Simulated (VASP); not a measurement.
# V in VASP: further runs, part 3 of 3

VASP 6.6.1. The steps go on from the part before.

### Step 5. Single point, r2SCAN+rVV10+U, collinear spin, ferromagnetic start

This run uses another cell than the first one, of 13.61 Å³/atom.

Input file POSCAR:

```
V
1.0
    0.0000000000      1.8950000000      1.8950000000
    1.8950000000      0.0000000000      1.8950000000
    1.8950000000      1.8950000000      0.0000000000
V
1
Direct
    0.0000000000      0.0000000000      0.0000000000
```

Input file INCAR.step1:

```
PREC = Accurate
ENCUT = 520
ISMEAR = -5
SIGMA = 0.1
LREAL = False
LASPH = True
NELM = 150
ISPIN = 2
MAGMOM = 2
LMAXMIX = 4
LDAU = True
LDAUTYPE = 2
LDAUL = 2
LDAUU = 5
LDAUJ = 0
NBANDS = 16
GGA = PE
ALGO = Normal
EDIFF = 1E-4
LWAVE = True
LCHARG = False
```

Input file INCAR.step2:

```
PREC = Accurate
ENCUT = 520
EDIFF = 1E-6
ISMEAR = -5
SIGMA = 0.1
LREAL = False
LASPH = True
NELM = 150
ALGO = Normal
ISIF = 2
LWAVE = False
LCHARG = False
ISPIN = 2
MAGMOM = 2
LORBIT = 11
LMAXMIX = 4
LDAU = True
LDAUTYPE = 2
LDAUL = 2
LDAUU = 5
LDAUJ = 0
LDAUPRINT = 1
METAGGA = R2SCAN
LMIXTAU = True
LUSE_VDW = True
IVDW_NL = 2
BPARAM = 11.95
CPARAM = 0.0093
NBANDS = 16
ISTART = 1
```

Input file KPOINTS:

```
regular mesh
0
Gamma
  12 12 12
```

Launch:

```sh
cat potpaw_PBE.64/V_sv/POTCAR > POTCAR
cp INCAR.step1 INCAR
mpirun -np 1 vasp_std > vasp.out
cp INCAR.step2 INCAR
mpirun -np 1 vasp_std > vasp.out
```

Run time: 74 s. Hardware: 1 thread of AMD EPYC 9R45 (Zen 5), shared host; peak memory 0.17 GiB.

Results (log left out):

```
Free energy                                           : -9.2711 eV
Pressure                                              : 66.8 GPa
Band gap on the k mesh                                : zero (filled and empty bands overlap)
Net moment                                            : 3.00 μB per cell
Site moments                                          : V +2.70 μB
Valence electrons inside the program's atomic spheres : V 11.71
```

Levels at points of the mesh, in eV from the Fermi level:
Spin up:
```csv
k point,band 6,band 7,band 8,band 9,band 10,band 11
"(0.00, 0.00, 0.00)",-3.44,-3.44,-3.44,3.32,3.32,15.99
"(0.50, 0.00, 0.00)",-2.19,-2.19,-0.78,3.05,3.05,6.99
"(0.50, 0.50, 0.00)",-3.58,0.00,0.00,1.67,4.72,12.53
```
Spin down:
```
           k point  band 2  band 3  band 4  band 5  band 6  band 7  band 8  band 9
(0.00, 0.00, 0.00)  -36.71  -36.71  -36.71   -7.19    4.60    4.60    4.60    5.25
(0.50, 0.00, 0.00)  -37.70  -36.82  -36.82   -1.00    0.56    3.21    3.21    7.68
(0.50, 0.50, 0.00)  -37.60  -37.04  -37.04   -2.53    1.01    4.18    6.54    8.55
```

Eigenvalues of the final occupation matrices:
```csv
site,spin,trace,eigenvalues
site 1 d,1,2.89,0.18 0.18 0.84 0.84 0.84
site 1 d,2,0.28,0.02 0.02 0.02 0.12 0.12
```

Caveat: the cell stands under pressure; the PAW data sets were made with another functional, which shifts forces and pressure a little; the U is typed as a test and isn't derived for this compound; tetrahedron occupations give inexact forces and stress in metals. The state reached can hang on the start; a lower one may exist.

### Step 6. Single point, PBEsol+D4+U, collinear spin, ferromagnetic start (the cell strained at random)

Input file INCAR:

```
SYSTEM = V
PREC = Accurate
ENCUT = 520
EDIFF = 1E-6
ISMEAR = -1
SIGMA = 0.15
LREAL = .FALSE.
LASPH = .TRUE.
NELM = 150
ALGO = Normal
ISIF = 2
LWAVE = .FALSE.
LCHARG = .TRUE.
ISPIN = 2
MAGMOM = 2
LORBIT = 11
LMAXMIX = 4
LDAU = .TRUE.
LDAUTYPE = 2
LDAUL = 2
LDAUU = 6
LDAUJ = 0
LDAUPRINT = 1
GGA = PS
IVDW = 13
LELF = .TRUE.
LVHAR = .TRUE.
NBANDS = 16
```

Input file KPOINTS:

```
Automatic mesh
0
G
  12 12 12
  0 0 0
```

Input file POSCAR:

```
V
1.0
   -0.0173880000      1.8442580000      1.9042950000
    1.8761810000     -0.0437010000      1.9306080000
    1.8646480000      1.8590370000     -0.0321680000
V
1
Direct
    0.0088570000     -0.0088490000     -0.0079910000
```

Potentials or basis: VASP PAW PBE potentials, release 64 (V_sv).

Launch:

```sh
cat potpaw_PBE.64/V_sv/POTCAR > POTCAR
mpirun -np 1 vasp_std > vasp.out
```

Run time: 8.7 min. Hardware: 1 thread of AMD EPYC 9R45 (Zen 5), shared host; peak memory 0.34 GiB.

Results (log left out):

* Free energy: -3.7559 eV
* Pressure: 34.9 GPa
* Net moment: 1.73 μB per cell
* Site moments: V +1.60 μB
* Valence electrons inside the program's atomic spheres: V 11.62
* Dispersion energy per atom: -0.188 eV

Stress tensor (GPa, compression positive):
```
33.81 -3.10 -3.83
-3.10 32.63 -1.81
-3.83 -1.81 38.13
```

Levels at points of the mesh, in eV from the Fermi level:
Spin up:
| k point | band 5 | band 6 | band 7 | band 8 | band 9 | band 10 |
| --- | --- | --- | --- | --- | --- | --- |
| (0.00, 0.00, 0.00) | -8.19 | -3.32 | -2.88 | -0.17 | 2.09 | 2.57 |
| (0.50, 0.00, 0.00) | -5.74 | -2.65 | -0.33 | 0.58 | 2.33 | 2.74 |
| (0.00, 0.50, 0.00) | -5.81 | -2.52 | -0.61 | 0.14 | 2.39 | 3.12 |
| (0.50, 0.50, 0.00) | -5.32 | -3.83 | 0.30 | 1.75 | 2.58 | 3.64 |
| (0.00, 0.00, 0.50) | -5.67 | -2.10 | -0.48 | -0.47 | 2.40 | 2.97 |
| (0.50, 0.00, 0.50) | -4.82 | -3.62 | 0.22 | 1.98 | 2.39 | 3.43 |
| (0.00, 0.50, 0.50) | -5.03 | -3.64 | 0.17 | 2.21 | 2.32 | 3.54 |
| (0.50, 0.50, 0.50) | -4.24 | -1.60 | -1.43 | -0.14 | 1.57 | 1.94 |
Spin down:
| k point | band 4 | band 5 | band 6 | band 7 | band 8 | band 9 |
| --- | --- | --- | --- | --- | --- | --- |
| (0.00, 0.00, 0.00) | -37.01 | -7.46 | 1.57 | 2.32 | 2.51 | 3.77 |
| (0.50, 0.00, 0.00) | -37.26 | -2.40 | 0.35 | 1.60 | 1.78 | 4.94 |
| (0.00, 0.50, 0.00) | -37.19 | -2.38 | 0.03 | 1.76 | 1.87 | 4.67 |
| (0.50, 0.50, 0.00) | -37.32 | -2.62 | -0.78 | 2.52 | 4.94 | 5.18 |
| (0.00, 0.00, 0.50) | -37.10 | -2.50 | 0.14 | 1.79 | 1.93 | 4.97 |
| (0.50, 0.00, 0.50) | -37.42 | -2.67 | -1.34 | 3.27 | 5.04 | 5.51 |
| (0.00, 0.50, 0.50) | -37.45 | -2.66 | -1.22 | 3.18 | 5.09 | 5.31 |
| (0.50, 0.50, 0.50) | -37.13 | -2.85 | 0.47 | 1.70 | 1.99 | 5.50 |

Eigenvalues of the final occupation matrices:
```csv
site,spin,trace,eigenvalues
site 1 d,1,2.29,0.19 0.21 0.37 0.75 0.77
site 1 d,2,0.72,0.10 0.12 0.13 0.14 0.23
```

Caveat: the cell differs from its parent crystal (the cell strained at random); the cell stands under pressure; the PAW data sets were made with another functional, which shifts forces and pressure a little; the U is typed as a test and isn't derived for this compound.

### Step 7. Overview

| level | U | cell | smearing | gap on the mesh (eV) | pressure (GPa) | moment (μB) |
| --- | --- | --- | --- | --- | --- | --- |
| revPBE+D3(BJ)+U | V d U = 7.0 eV | a = 2.696 Å, angles 60.0°, 1 atom | methfessel-paxton 0.1 eV | none | 8.9 | 0.01 |
| r2SCAN+rVV10+U | V d U = 5.3 eV | a = 2.680 Å, angles 60.0°, 1 atom | fermi-dirac 0.1 eV | - | 67.6 | 2.98 |
| r2SCAN+D4+U | V d U = 6.2 eV | a = 2.680 Å, angles 60.0°, 1 atom | gaussian 0.025 eV | none | 20.3 | 0.06 |
| r2SCAN+rVV10+U | V d U = 5.0 eV | a = 2.680 Å, angles 60.0°, 1 atom | tetrahedron | none | 66.8 | 3.00 |
| PBEsol+D4+U | V d U = 6.0 eV | a = 2.651, b = 2.692, c = 2.633 Å, angles 61.8, 61.5, 60.1°, 1 atom | fermi-dirac 0.15 eV | none | 34.9 | 1.73 |

Alike in all rows: task single point; potentials or basis VASP PAW PBE potentials, release 64 (V_sv); spin collinear, ferromagnetic start; k mesh 12 × 12 × 12; cutoff (eV) 520.

Caveats: the cell stands under pressure; the PAW data sets were made with another functional, which shifts forces and pressure a little; the U is typed as a test and isn't derived for this compound; three body term missing (at least some runs); tetrahedron occupations give inexact forces and stress in metals (at least some runs).

Total energies depend on the potentials used, so only differences within one code and one set of settings carry meaning.
